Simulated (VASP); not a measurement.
Crystal: Ag.

```xyz
1
Lattice="0.0000 2.0427 2.0427 2.0427 0.0000 2.0427 2.0427 2.0427 0.0000" Properties=species:S:1:pos:R:3 pbc="T T T"
Ag    0.0000    0.0000    0.0000
```

Base run:

```yaml
Program: VASP 6.6.1
Functional: MS2
Potentials_or_basis: VASP PAW PBE potentials, release 64 (Ag)
Cutoff: 500 eV
k_mesh: 26 × 26 × 26
Occupations: methfessel-paxton, width 0.05 eV
Spin: no spin polarisation
```

Its results: pressure -1.6 GPa.

The run is repeated on the same cell with these changes: cutoff from 500 eV to 320 eV; further incar settings from ALGO = Normal; EDIFF = 1e-06; NBANDS = 16 to PREC = Normal; ALGO = Normal; EDIFF = 1e-06; NBANDS = 16. What comes out?

Pressure -2.1 GPa.

Caveats: the PAW data sets were made with another functional, which shifts forces and pressure a little.

Of two timed runs behind this (MS2 band structure), the shorter took 2.1 min of wall time and the longer 8.5 min, on one MPI rank of Intel Xeon Platinum 8259CL (Skylake/Cascade Lake). The hosts were shared with other jobs.
